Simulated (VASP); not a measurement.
# CoSi2 (MoSi2 type) (I4/mmm) in VASP: a series of runs

The runs below take CoSi2 (MoSi2 type) through relaxation of shape and atoms at fixed volume, with PBE.

Program: VASP 6.6.1. These are calculated values, not measurements. Logs are shortened: lines on timing, memory, paths and dates and some standing lists are left out, and cuts for length are marked.

## Step 1: The cell of the first run

The structure is tetragonal, space group I4/mmm (No. 139). The conventional cell has a = 3.069 Å, b = 3.069 Å, c = 6.748 Å, α = 90.00°, β = 90.00°, γ = 90.00°. Within 3.1 Å of Co (site symmetry 4/mmm) lie 10 Si at 2.26 to 2.44 Å and 4 Co at 3.07 Å. Within 3.1 Å of Si (site symmetry 4mm) lie 9 Si at 2.23 to 3.07 Å and 5 Co at 2.26 to 2.44 Å.

## Step 2: Relaxation of shape and atoms at fixed volume, PBE

INCAR

```
SYSTEM = CoSi2
PREC = Accurate
ENCUT = 600
EDIFF = 1E-7
ISMEAR = -1
SIGMA = 0.05
LREAL = .False.
LASPH = .True.
NELM = 100
ALGO = Normal
ISIF = 4
LWAVE = .False.
LCHARG = .False.
GGA = PE
IBRION = 2
NSW = 50
EDIFFG = -0.005
```

KPOINTS

```
Automatic mesh
0
Gamma
  14 14 14
  0 0 0
```

POSCAR

```
CoSi2
1.0
   -1.5343587279      1.5343587279      3.3738210831
    1.5343587279     -1.5343587279      3.3738210831
    1.5343587279      1.5343587279     -3.3738210831
Co Si
1 2
Direct
    0.0000000000      0.0000000000      0.0000000000
    0.3345954708      0.3345954708      0.0000000000
   -0.3345954708     -0.3345954708      0.0000000000
```

Potentials or basis: VASP PAW PBE potentials, release 64 (Co, Si).

Run with:

```bash
$ cat potpaw_PBE.64/Co/POTCAR potpaw_PBE.64/Si/POTCAR > POTCAR
$ mpirun -np 1 vasp_std > vasp.out
```

OUTCAR:

```text
SYSTEM = CoSi2
   PREC = Accurate
   ENCUT = 600
   EDIFF = 1E-7
   ISMEAR = -1
   LREAL = .False.
   LASPH = .True.
   NELM = 100
   ISIF = 4
   GGA = PE
   IBRION = 2
   NSW = 50
   EDIFFG = -0.005

 ion  position               nearest neighbor table
   1  0.000  0.000  0.000-   2 2.26   3 2.26   3 2.44   2 2.44   3 2.44   3 2.44   3 2.44   2 2.44
                             2 2.44   2 2.44
   2  0.335  0.335  0.000-   3 2.23   1 2.26   1 2.44   1 2.44   1 2.44   1 2.44   3 2.45   3 2.45
                             3 2.45   3 2.45
   3  0.665  0.665  0.000-   2 2.23   1 2.26   1 2.44   1 2.44   1 2.44   1 2.44   2 2.45   2 2.45
                             2 2.45   2 2.45

  LATTYP: Found a body centered tetragonal cell.
 ALAT       =     3.0687174558
 C/A-ratio  =     2.1988476500

  Lattice vectors:

 A1 = (  -1.5343587279,   1.5343587279,   3.3738210831)
 A2 = (   1.5343587279,  -1.5343587279,   3.3738210831)
 A3 = (   1.5343587279,   1.5343587279,  -3.3738210831)

Analysis of symmetry for initial positions (statically):
=====================================================================
 Subroutine PRICEL returns:
 Original cell was already a primitive cell.

 Routine SETGRP: Setting up the symmetry group for a
 body centered tetragonal supercell.

 Subroutine GETGRP returns: Found 16 space group operations
 (whereof 16 operations were pure point group operations)
 out of a pool of 16 trial point group operations.

The static configuration has the point symmetry D_4h.

Analysis of symmetry for dynamics (positions and initial velocities):
=====================================================================
 Subroutine PRICEL returns:
 Original cell was already a primitive cell.

 Routine SETGRP: Setting up the symmetry group for a
 body centered tetragonal supercell.

 Subroutine GETGRP returns: Found 16 space group operations
 (whereof 16 operations were pure point group operations)
 out of a pool of 16 trial point group operations.

The dynamic configuration has the point symmetry D_4h.

 Subroutine INISYM returns: Found 16 space group operations
 (whereof 16 operations are pure point group operations),
 and found     1 'primitive' translations

----------------------------------------------------------------------------------------

                                     Primitive cell

  volume of cell :      31.7714

  direct lattice vectors                    reciprocal lattice vectors
    -1.534358728  1.534358728  3.373821083     0.000000000  0.325869036  0.148199916
     1.534358728 -1.534358728  3.373821083     0.325869036  0.000000000  0.148199916
     1.534358728  1.534358728 -3.373821083     0.325869036  0.325869036  0.000000000

  length of vectors
     4.011381572  4.011381572  4.011381572     0.357985815  0.357985815  0.460848411

  position of ions in fractional coordinates (direct lattice)
     0.000000000  0.000000000  0.000000000
     0.334595471  0.334595471  0.000000000
     0.665404529  0.665404529  0.000000000

  ion indices of the primitive-cell ions
   primitive index   ion index
                 1           1
                 2           2
                 3           3

----------------------------------------------------------------------------------------

 KPOINTS: Automatic mesh

Automatic generation of k-mesh.
 Grid dimensions read from file:
 generate k-points for:   14   14   14

 Generating k-lattice:

  Cartesian coordinates                     Fractional coordinates (reciprocal lattice)
     0.000000000  0.023276360  0.010585708     0.071428571  0.000000000  0.000000000
     0.023276360  0.000000000  0.010585708     0.000000000  0.071428571  0.000000000
     0.023276360  0.023276360  0.000000000     0.000000000  0.000000000  0.071428571

  Length of vectors
     0.025570415  0.025570415  0.032917744

  Shift w.r.t. Gamma in fractional coordinates (k-lattice)
     0.000000000  0.000000000  0.000000000

 Subroutine IBZKPT returns following result:
 ===========================================

 Found    244 irreducible k-points:

 Following reciprocal coordinates:
            Coordinates               Weight
  0.000000  0.000000  0.000000      1.000000
  0.071429  0.000000  0.000000      8.000000
  0.142857  0.000000  0.000000      8.000000
  0.214286 -0.000000  0.000000      8.000000
  0.285714  0.000000  0.000000      8.000000
  0.357143 -0.000000  0.000000      8.000000
[... 16 lines left out ...]
  0.214286  0.142857  0.000000     16.000000
  0.285714  0.142857  0.000000     16.000000
 [... further k-points ...]
   k-points           NKPTS =    244   k-points in BZ     NKDIM =    244   number of bands    NBANDS=     12
   number of dos      NEDOS =    301   number of ions     NIONS =      3
   total plane-waves  NPLWV =  32768
   dimension x,y,z NGX =    32 NGY =   32 NGZ =   32
   dimension x,y,z NGXF=    64 NGYF=   64 NGZF=   64
   ions per type =               1   2
   NGX,Y,Z   is equivalent  to a cutoff of  13.26, 13.26, 13.26 a.u.
   NGXF,Y,Z  is equivalent  to a cutoff of  26.52, 26.52, 26.52 a.u.
 SYSTEM =  CoSi2
   PREC   = accura    normal or accurate (medium, high low for compatibility)
   ISTART =      0    job   : 0-new  1-cont  2-samecut
   ICHARG =      2    charge: 1-file 2-atom 10-const
   ISPIN  =      1    spin polarized calculation?
   LNONCOLLINEAR =      F non collinear calculations
   LSORBIT =      F    spin-orbit coupling
   LASPH  =      T    aspherical Exc in radial PAW
   ENCUT  =  600.0 eV  44.10 Ry    6.64 a.u.   8.01  8.01  8.01*2*pi/ulx,y,z
   NELM   =    100;   NELMIN=  2; NELMDL= -5     # of ELM steps
   EDIFF  = 0.1E-06   stopping-criterion for ELM
   LREAL  =      F    real-space projection
   EDIFFG = -.5E-02   stopping-criterion for IOM
   NSW    =     50    number of steps for IOM
   IBRION =      2    ionic relax: 0-MD 1-quasi-New 2-CG
   NFREE  =      1    steps in history (QN), initial steepest desc. (CG)
   ISIF   =      4    stress and relaxation
   ISYM   =      2    0-nonsym 1-usesym 2-fastsym
   POTIM  = 0.5000    time-step for ionic-motion
   TEBEG  =    0.0;   TEEND  =   0.0 temperature during run
   PSTRESS=    0.0 pullay stress
   NELECT =      17.0000    total number of electrons
   NUPDOWN=      -1.0000    fix difference up-down
   EMIN   =  10.00;   EMAX   =-10.00  energy-range for DOS
   EFERMI =   0.00;   METHOD = LEGACY
   ISMEAR =    -1;   SIGMA  =   0.05  broadening in eV -4-tet -1-fermi 0-gaus
   EFERMI_NEDOS =   21; number of points for ismear=-14 and -15
   IALGO  =     38    algorithm
   IMIX   =      4    mixing-type and parameters
     AMIX     =   0.40;   BMIX     =  1.00
     AMIX_MAG =   1.60;   BMIX_MAG =  1.00
  volume/ion in A,a.u.               =      10.59        71.47
  Fermi-wavevector in a.u.,A,eV,Ry     =   1.329064  2.511567 24.033478  1.766411
  Thomas-Fermi vector in A             =   2.458254
   LORBIT       =      0    0 simple, 1 ext, 2 COOP (PROOUT), +10 PAW based schemes
   GGA     = PE    functional components
   LHFCALC =     F    Hartree Fock is set to
   AEXX    =    0.0000 exact exchange contribution
   IVDW    =     0    specifies the selected vdW correction
   LEPSILON=     F    determine dielectric tensor
   LRPA    =     F    only Hartree local field effects (RPA)
 conjugate gradient relaxation of ions
 non-spin polarized calculation
  energy-cutoff  :      600.00
  volume of cell :       31.77
 maximum number of plane-waves:      1082
   NGX = 15   NGY = 15   NGZ = 15

--------------------------------------- Ionic step        1  -------------------------------------------

 number of electron      16.9999997 magnetization

 Free energy of the ion-electron system (eV)
  ---------------------------------------------------
  ext. energy  EPLUGINS =         0.00000000
  ---------------------------------------------------
  free energy    TOTEN  =       -17.87696427 eV

  energy without entropy =      -17.86926730  energy(sigma->0) =      -17.87311579

------------------------ aborting loop because EDIFF is reached ----------------------------------------

  FORCE on cell =-STRESS in cart. coord.  units (eV):
  Direction    XX          YY          ZZ          XY          YZ          ZX
  --------------------------------------------------------------------------------------
  -------------------------------------------------------------------------------------
  Total        5.3621727      5.3621727      7.1878642      0.0000000      0.0000000      0.0000000
  in kB      270.4055023    270.4055023    362.4721052      0.0000000      0.0000000      0.0000000
  external PRESSURE =     301.0943699 kB  Pullay stress =       0.0000000 kB
[... 133 lines left out ...]
  energy  without entropy=      -17.8819754504  energy(sigma->0) =      -17.88619162

--------------------------------------- Ionic step        5  -------------------------------------------

 number of electron      17.0000000 magnetization

 Free energy of the ion-electron system (eV)
  ---------------------------------------------------
  ext. energy  EPLUGINS =         0.00000000
  ---------------------------------------------------
  free energy    TOTEN  =       -17.89050575 eV

  energy without entropy =      -17.88203591  energy(sigma->0) =      -17.88627083

 E-fermi :  13.9313     XC(G=0): -12.8227

 val. band max:       13.9278864090   @ k =  -0.2143  -0.4286   0.0714
 cond. band min:      13.9360275836   @ k =  -0.1429  -0.2143   0.1429
 fundamental gap:      0.0081411747
 Fermi energy:        13.9312677577

 k-point     1 :       0.0000    0.0000    0.0000
  band No.  band energies     occupation
      1      -2.0040      2.00000
      2       7.1870      2.00000
      3      10.1343      2.00000
      4      10.1343      2.00000
      5      10.4553      2.00000
      6      10.8499      2.00000
      7      11.7891      2.00000
      8      14.3774      0.00027
      9      16.3185      0.00000
     10      16.3185      0.00000
     11      16.3931      0.00000
     12      16.3931      0.00000
[... 331 lines left out ...]
 k-point    24 :       0.2857    0.1429    0.0000
  band No.  band energies     occupation
      1       0.1058      2.00000
      2       5.7094      2.00000
      3       7.4498      2.00000
      4       9.7217      2.00000
      5      10.2200      2.00000
      6      10.5567      2.00000
      7      10.9205      2.00000
      8      12.8677      2.00000
      9      13.9687      0.64237
     10      15.2831      0.00000
     11      17.4255      0.00000
     12      18.7979      0.00000

 [... further k-points ...]

------------------------ aborting loop because EDIFF is reached ----------------------------------------

  FORCE on cell =-STRESS in cart. coord.  units (eV):
  Direction    XX          YY          ZZ          XY          YZ          ZX
  --------------------------------------------------------------------------------------
  -------------------------------------------------------------------------------------
  Total        5.7339579      5.7339579      5.7363831      0.0000000     -0.0000000      0.0000000
  in kB      289.1540153    289.1540153    289.2763155      0.0000000     -0.0000000      0.0000000
  external PRESSURE =     289.1947820 kB  Pullay stress =       0.0000000 kB
[... 18 lines left out ...]
  FREE ENERGIE OF THE ION-ELECTRON SYSTEM (eV)
  ---------------------------------------------------
  free  energy   TOTEN  =       -17.8905057549 eV

  energy  without entropy=      -17.8820359100  energy(sigma->0) =      -17.88627083

 reached required accuracy - stopping structural energy minimisation
```

Run time: 8.6 min. Hardware: 1 thread of Intel Xeon 8259CL, shared host; peak memory 0.28 GiB.

What came out:

| Quantity | Value |
| --- | --- |
| Free energy | -17.8905 eV |
| Energy gained by relaxing | 4.5 meV/atom |
| Ionic steps | 5 |
| Pressure after relaxing | 28.9 GPa |
| Band gap on the k mesh | zero (an odd number of electrons rules out a gap without spin polarisation) |

The path:
```csv
step,energy change (eV),largest force (eV/Å),pressure (GPa),volume (Å³)
1,0.0000,0.0159,30.11,31.77
2,-0.0119,0.1536,28.69,31.77
3,-0.0131,0.1161,29.00,31.77
4,-0.0134,0.0572,28.96,31.77
5,-0.0135,0.0005,28.92,31.77
```

Final structure:
```yaml
crystal:
  lattice:
    - [-1.52266, 1.52266, 3.42585]
    - [1.52266, -1.52266, 3.42585]
    - [1.52266, 1.52266, -3.42585]
  atoms:
    - { symbol: Co, position: [0.00000, 0.00000, 0.00000] }
    - { symbol: Si, position: [0.33503, 0.33503, 0.00000] }
    - { symbol: Si, position: [0.66497, 0.66497, 0.00000] }
```

Levels at points of the mesh, in eV from the Fermi level:
```tsv
k point	band 5	band 6	band 7	band 8	band 9	band 10	band 11	band 12
(0.00, 0.00, 0.00)	-3.48	-3.08	-2.14	0.45	2.39	2.39	2.46	2.46
(0.50, 0.00, 0.00)	-3.59	-3.49	-2.61	-1.27	0.86	2.69	4.10	4.48
(0.50, 0.50, 0.00)	-5.60	-3.54	-3.50	-1.26	-0.91	0.07	0.68	4.29
(0.50, 0.50, 0.50)	-2.49	-2.49	-2.06	-1.88	-1.88	3.59	3.62	8.79
```

Caveat: the run has no spin polarisation.

[end of part 1 of 2]
